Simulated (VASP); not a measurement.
Here is a VASP 6.6.1 calculation.

Contents of INCAR:

```
ALGO = Normal
EDIFF = 1E-6
ENCUT = 600
GGA = PE
GGA_COMPAT = F
ISIF = 2
ISMEAR = 0
LASPH = T
LCHARG = F
LREAL = F
LWAVE = F
NBANDS = 11
NELM = 120
PREC = Accurate
SIGMA = 0.01
```

The input KPOINTS:

```
k-points
0
Gamma
  4 4 4
```

The input POSCAR:

```
MgSe
1.0
    0.0000000000      2.5789397627      2.8401093348
    2.5789397627      0.0000000000      2.8401093348
    2.5789397627      2.5789397627      0.0000000000
Mg Se
1 1
Direct
    0.0000000000      0.0000000000      0.0000000000
    0.5000000000      0.5000000000      0.5000000000
```

Potentials or basis: VASP PAW PBE potentials, release 64 (Mg, Se).

The run is started by

```sh
$ cat potpaw_PBE.64/Mg/POTCAR potpaw_PBE.64/Se/POTCAR > POTCAR
$ mpirun -np 1 vasp_std > vasp.out
```

What does it give for the band gap on the k mesh?

1.56 eV (least direct gap 2.85 eV).

What does it give for the pressure?

9.4 GPa.

Stress tensor (GPa, compression positive):
```
13.26  0.00  0.00
 0.00 13.26  0.00
 0.00  0.00  1.67
```

Caveat: the k points lie up to 0.51 Å⁻¹ apart; the cell differs from its parent crystal (epitaxial xy strain -5.8%). A k mesh can miss the band edges.

Time and hardware: the PBE single point behind this (2 atoms in its input) took 14 s of wall time on one MPI rank of Intel Xeon 8259CL. The host was shared with other jobs.
